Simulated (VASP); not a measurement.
FeCo3, 4 atoms in the cell. Symmetry: Pm-3m, No. 221, cubic system. Conventional cell: a = 3.536 Å, b = 3.536 Å, c = 3.536 Å, α = 90.00°, β = 90.00°, γ = 90.00°. Fe (site symmetry m-3m) has 12 Co at 2.50 Å within 3.3 Å. Co (site symmetry 4/mmm) has 4 Fe at 2.50 Å and 8 Co at 2.50 Å within 3.3 Å. 

```yaml
Program: VASP 6.6.1
Task: single point
Functional: r2SCAN
Potentials_or_basis: VASP PAW PBE potentials, release 64 (Fe, Co)
Cutoff: 520 eV
k_mesh: 12 × 12 × 12
Occupations: gaussian, width 0.1 eV
Spin: collinear spin, ferromagnetic start
Starting_moments: "[4.0, 3.0, 3.0, 3.0] μB"
Dipole_correction: no
Further_INCAR_settings: ALGO = Normal; EDIFF = 1e-06; NBANDS = 30
```

Potentials or basis: VASP PAW PBE potentials, release 64 (Fe, Co).

Command:

```sh
$ cat potpaw_PBE.64/Fe/POTCAR potpaw_PBE.64/Co/POTCAR > POTCAR
$ cp INCAR.step1 INCAR
$ mpirun -np 1 vasp_std > vasp.out
$ cp INCAR.step2 INCAR
$ mpirun -np 1 vasp_std > vasp.out
```

Hardware: 1 thread of Intel(R) Xeon(R) Platinum 8259CL CPU @ 2.50GHz (Skylake/Cascade Lake), on a shared host.

Problem. Estimate the wall time of this run.

Solution. It took 14 min on 1 thread of Intel(R) Xeon(R) Platinum 8259CL CPU @ 2.50GHz (Skylake/Cascade Lake), on a shared host, peak memory 0.3 GiB. Counts: k points 84.
